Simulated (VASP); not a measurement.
Here is a VASP 6.6.1 calculation.

Contents of INCAR:

```
SYSTEM = TiO
ALGO = Normal
EDIFF = 1E-6
ENCUT = 600
GGA = PS
GGA_COMPAT = .FALSE.
ISIF = 2
ISMEAR = -1
LASPH = .TRUE.
LCHARG = .FALSE.
LREAL = .FALSE.
LWAVE = .FALSE.
NBANDS = 26
NELM = 120
PREC = Accurate
SIGMA = 0.1
```

KPOINTS

```
k-points
0
G
  10 10 5
  0 0 0
```

POSCAR

```
TiO
1.0
    2.8516080131      0.0000000000      0.0000000000
   -1.4258040066      2.4695649810      0.0000000000
    0.0000000000      0.0000000000      5.5675030000
Ti O
2 2
Direct
    0.6666666667      0.3333333333      0.7500000000
    0.3333333333      0.6666666667      0.2500000000
    0.0000000000      0.0000000000      0.5000000000
    0.0000000000      0.0000000000      0.0000000000
```

Potentials or basis: VASP PAW PBE potentials, release 64 (Ti_sv, O).

Launch:

```sh
$ cat potpaw_PBE.64/Ti_sv/POTCAR potpaw_PBE.64/O/POTCAR > POTCAR
$ mpirun -np 1 vasp_std > vasp.out
```

Q: Predict the band gap on the k mesh.

A: Zero (bands 18 and 19 overlap by 0.19 eV).

Q: Estimate the pressure.

A: -9.5 GPa.

Stress tensor (GPa, compression positive):
```
 -8.42   0.00   0.00
  0.00  -8.42   0.00
  0.00   0.00 -11.59
```

Caveat: the cell stands under tension; the PAW data sets were made with another functional, which shifts forces and pressure a little; semilocal functionals often make such compounds metallic where correlation or magnetic order opens a gap, which also shifts bond lengths.

The PBEsol single point behind this (4 atoms in its input) took 54 s of wall time on one MPI rank of Intel Xeon 8481C. The host was shared with other jobs, which can slow a run.
